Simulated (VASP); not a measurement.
# CuW (P-6m2) in VASP: single point with PBE

Aim: the single point of CuW with PBE.

Everything below comes from runs of VASP 6.6.1. Logs are shortened: lines on timing, memory, paths and dates and some standing lists are left out, and cuts for length are marked.

## (1) The cell of the first run

The structure is hexagonal, space group P-6m2 (No. 187). Conventional cell: a = 2.711 Å, b = 2.711 Å, c = 4.538 Å, α = 90.00°, β = 90.00°, γ = 120.00°. Within 3.6 Å of Cu (site symmetry -6m2) lie 6 Cu at 2.71 Å and 6 W at 2.76 Å. W (site symmetry -6m2) has 6 W at 2.71 Å and 6 Cu at 2.76 Å within 3.6 Å.

## (2) Single point, PBE

INCAR reads:

```
SYSTEM = CuW
PREC = Accurate ; ENCUT = 600
EDIFF = 1E-6 ; ISMEAR = 0
SIGMA = 0.1 ; LREAL = .FALSE.
LASPH = .TRUE. ; NELM = 120
ALGO = Normal ; ISIF = 2
LWAVE = .FALSE. ; LCHARG = .FALSE.
GGA = PE ; NBANDS = 20
GGA_COMPAT = .FALSE.
```

KPOINTS reads:

```
Automatic mesh
0
G
  9 9 4
  0 0 0
```

POSCAR reads:

```
CuW
1.0
    2.7111527083      0.0000000000      0.0000000000
   -1.3555763541      2.3479271189      0.0000000000
    0.0000000000      0.0000000000      4.5375758255
Cu W
1 1
Direct
    0.0000000000      0.0000000000      0.0000000000
    0.6666666667      0.3333333333      0.5000000000
```

Potentials or basis: VASP PAW PBE potentials, release 64 (Cu, W_sv).

Launch:

```console
> cat potpaw_PBE.64/Cu/POTCAR potpaw_PBE.64/W_sv/POTCAR > POTCAR
> mpirun -np 1 vasp_std > vasp.out
```

OUTCAR:

```text
SYSTEM = CuW
   PREC = Accurate
   ENCUT = 600
   EDIFF = 1E-6
   ISMEAR = 0
   LREAL = .FALSE.
   LASPH = .TRUE.
   NELM = 120
   ISIF = 2
   GGA = PE

 ion  position               nearest neighbor table
   1  0.000  0.000  0.000-   2 2.76   2 2.76   2 2.76   2 2.76   2 2.76   2 2.76
   2  0.667  0.333  0.500-   1 2.76   1 2.76   1 2.76   1 2.76   1 2.76   1 2.76

  LATTYP: Found a hexagonal cell.
 ALAT       =     2.7111527083
 C/A-ratio  =     1.6736703217

  Lattice vectors:

 A1 = (   2.7111527083,   0.0000000000,   0.0000000000)
 A2 = (  -1.3555763541,   2.3479271189,   0.0000000000)
 A3 = (   0.0000000000,   0.0000000000,   4.5375758255)

Analysis of symmetry for initial positions (statically):
=====================================================================
 Subroutine PRICEL returns:
 Original cell was already a primitive cell.

 Routine SETGRP: Setting up the symmetry group for a
 hexagonal supercell.

 Subroutine GETGRP returns: Found 12 space group operations
 (whereof 12 operations were pure point group operations)
 out of a pool of 24 trial point group operations.

The static configuration has the point symmetry D_3h.

Analysis of symmetry for dynamics (positions and initial velocities):
=====================================================================
 Subroutine PRICEL returns:
 Original cell was already a primitive cell.

 Routine SETGRP: Setting up the symmetry group for a
 hexagonal supercell.

 Subroutine GETGRP returns: Found 12 space group operations
 (whereof 12 operations were pure point group operations)
 out of a pool of 24 trial point group operations.

The dynamic configuration has the point symmetry D_3h.

 Subroutine INISYM returns: Found 12 space group operations
 (whereof 12 operations are pure point group operations),
 and found     1 'primitive' translations

----------------------------------------------------------------------------------------

                                     Primitive cell

  volume of cell :      28.8843

  direct lattice vectors                    reciprocal lattice vectors
     2.711152708  0.000000000  0.000000000     0.368846800  0.212953799  0.000000000
    -1.355576354  2.347927119  0.000000000     0.000000000  0.425907598  0.000000000
     0.000000000  0.000000000  4.537575826     0.000000000  0.000000000  0.220381992

  length of vectors
     2.711152708  2.711152708  4.537575826     0.425907598  0.425907598  0.220381992

  position of ions in fractional coordinates (direct lattice)
     0.000000000  0.000000000  0.000000000
[... 77 lines left out ...]
   NELM   =    120;   NELMIN=  2; NELMDL= -5     # of ELM steps
   EDIFF  = 0.1E-05   stopping-criterion for ELM
   LREAL  =      F    real-space projection
   EDIFFG = 0.1E-04   stopping-criterion for IOM
   NSW    =      0    number of steps for IOM
   IBRION =     -1    ionic relax: 0-MD 1-quasi-New 2-CG
   NFREE  =      0    steps in history (QN), initial steepest desc. (CG)
   ISIF   =      2    stress and relaxation
   ISYM   =      2    0-nonsym 1-usesym 2-fastsym
   POTIM  = 0.5000    time-step for ionic-motion
   TEBEG  =    0.0;   TEEND  =   0.0 temperature during run
   PSTRESS=    0.0 pullay stress
   NELECT =      25.0000    total number of electrons
   NUPDOWN=      -1.0000    fix difference up-down
   EMIN   =  10.00;   EMAX   =-10.00  energy-range for DOS
   EFERMI =   0.00;   METHOD = LEGACY
   ISMEAR =     0;   SIGMA  =   0.10  broadening in eV -4-tet -1-fermi 0-gaus
   EFERMI_NEDOS =   21; number of points for ismear=-14 and -15
   IALGO  =     38    algorithm
   IMIX   =      4    mixing-type and parameters
     AMIX     =   0.40;   BMIX     =  1.00
     AMIX_MAG =   1.60;   BMIX_MAG =  1.00
  volume/ion in A,a.u.               =      14.44        97.46
  Fermi-wavevector in a.u.,A,eV,Ry     =   1.560154  2.948263 33.117656  2.434079
  Thomas-Fermi vector in A             =   2.663407
   LORBIT       =      0    0 simple, 1 ext, 2 COOP (PROOUT), +10 PAW based schemes
   GGA     = PE    functional components
   LHFCALC =     F    Hartree Fock is set to
   AEXX    =    0.0000 exact exchange contribution
   IVDW    =     0    specifies the selected vdW correction
   LEPSILON=     F    determine dielectric tensor
   LRPA    =     F    only Hartree local field effects (RPA)
 non-spin polarized calculation
 Gauss-broadening in eV      SIGMA  =   0.10
  energy-cutoff  :      600.00
  volume of cell :       28.88
 maximum number of plane-waves:       990
 NGX is ok and might be reduce to    24
   NGX = 11   NGY = 11   NGZ = 19

 number of electron      25.0000006 magnetization

 Free energy of the ion-electron system (eV)
  ---------------------------------------------------
  ext. energy  EPLUGINS =         0.00000000
  ---------------------------------------------------
  free energy    TOTEN  =       -15.85055888 eV

  energy without entropy =      -15.84448940  energy(sigma->0) =      -15.84752414

 E-fermi :   9.2290     XC(G=0): -12.9845

 val. band max:        9.1966653638   @ k =   0.3333   0.2222   0.2500
 cond. band min:       9.3036141205   @ k =   0.3333   0.2222   0.0000
 fundamental gap:      0.1069487566
 Fermi energy:         9.2290156595

 k-point     1 :       0.0000    0.0000    0.0000
  band No.  band energies     occupation
      1     -64.7342      2.00000
      2     -29.1521      2.00000
      3     -28.1638      2.00000
      4     -28.1638      2.00000
      5      -0.0119      2.00000
      6       3.6160      2.00000
[... 541 lines left out ...]
     19      21.0251      0.00000
     20      21.7039      0.00000

 [... further k-points ...]

------------------------ aborting loop because EDIFF is reached ----------------------------------------

  FORCE on cell =-STRESS in cart. coord.  units (eV):
  Direction    XX          YY          ZZ          XY          YZ          ZX
  --------------------------------------------------------------------------------------
  -------------------------------------------------------------------------------------
  Total        0.1131196      0.1131196      0.1680625      0.0000000      0.0000000      0.0000000
  in kB        6.2746006      6.2746006      9.3222122      0.0000000      0.0000000      0.0000000
  external PRESSURE =       7.2904712 kB  Pullay stress =       0.0000000 kB

 VOLUME and BASIS-vectors are now :
 -----------------------------------------------------------------------------
  energy-cutoff  :      600.00
  volume of cell :       28.88
      direct lattice vectors                 reciprocal lattice vectors
     2.711152708  0.000000000  0.000000000     0.368846800  0.212953799  0.000000000
    -1.355576354  2.347927119  0.000000000     0.000000000  0.425907598  0.000000000
     0.000000000  0.000000000  4.537575826     0.000000000  0.000000000  0.220381992

 POSITION                                       TOTAL-FORCE (eV/Angst)
 -----------------------------------------------------------------------------------
      0.00000      0.00000      0.00000        -0.000000      0.000000      0.000000
      1.35558      0.78264      2.26879         0.000000      0.000000      0.000000
 -----------------------------------------------------------------------------------
    total drift:                               -0.000000      0.000000      0.000000

  FREE ENERGIE OF THE ION-ELECTRON SYSTEM (eV)
  ---------------------------------------------------
  free  energy   TOTEN  =       -15.8505588776 eV

  energy  without entropy=      -15.8444893994  energy(sigma->0) =      -15.84752414
```

It took 22 s on 1 thread of Intel Xeon 8481C, shared host; peak memory 0.17 GiB.

Results:

```
Free energy            : -15.8506 eV
Pressure               : 0.7 GPa
Band gap on the k mesh : zero (an odd number of electrons rules out a gap without spin polarisation)
```

Levels at points of the mesh, in eV from the Fermi level:
```csv
k point,band 11,band 12,band 13,band 14,band 15,band 16
"(0.00, 0.00, 0.00)",-2.79,-0.65,-0.29,-0.29,3.37,3.37
"(0.00, 0.00, 0.50)",-2.85,-2.40,-0.11,-0.11,3.32,3.32
```

Caveat: spin-orbit coupling is left out, which moves the levels of the heavy elements.

The gap in the log of VASP goes by the Fermi energy; the results here count the filled bands.